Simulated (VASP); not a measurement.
A run of VASP 6.6.1 is set up as follows.

INCAR

```
ALGO = Normal
EDIFF = 1E-7
EDIFFG = -0.005
ENCUT = 600
GGA = PE
IBRION = 2
ISIF = 4
ISMEAR = -1
LASPH = T
LCHARG = F
LREAL = F
LWAVE = F
NELM = 60
NSW = 50
PREC = Accurate
SIGMA = 0.1
```

The input KPOINTS:

```
k-points
0
Gamma
  8 8 5
```

Contents of POSCAR:

```
Na
1.0
    3.6171331893      0.0000000000      0.0000000000
   -1.8085665946      3.1325292308      0.0000000000
    0.0000000000      0.0000000000     11.5065926935
Na
4
Direct
    0.0000000000      0.0000000000      0.0000000000
    0.0000000000      0.0000000000      0.5000000000
    0.3333333333      0.6666666667      0.2500000000
    0.6666666667      0.3333333333      0.7500000000
```

Potentials or basis: VASP PAW PBE potentials, release 64 (Na_pv).

The run is started by

```sh
$ cat potpaw_PBE.64/Na_pv/POTCAR > POTCAR
$ mpirun -np 1 vasp_std > vasp.out
```

Problem. Predict the band gap on the k mesh.

Solution. Zero (bands 14 and 15 overlap by 3.50 eV).

Final structure:
```xyz
4
Lattice="3.6147 0.0000 0.0000 -1.8073 3.1304 0.0000 0.0000 0.0000 11.5222" Properties=species:S:1:pos:R:3 pbc="T T T"
Na   -1.8073    3.1304    0.0000
Na   -1.8073    3.1304    5.7611
Na    0.0000    2.0869    2.8806
Na    1.8073    1.0435    8.6417
```

Timing: the PBE cell relaxation behind this (4 atoms in its input) took 2.4 min (wall time) on one MPI rank of Intel Xeon Platinum 8488C (Sapphire Rapids). The host was shared, so the time is rough.
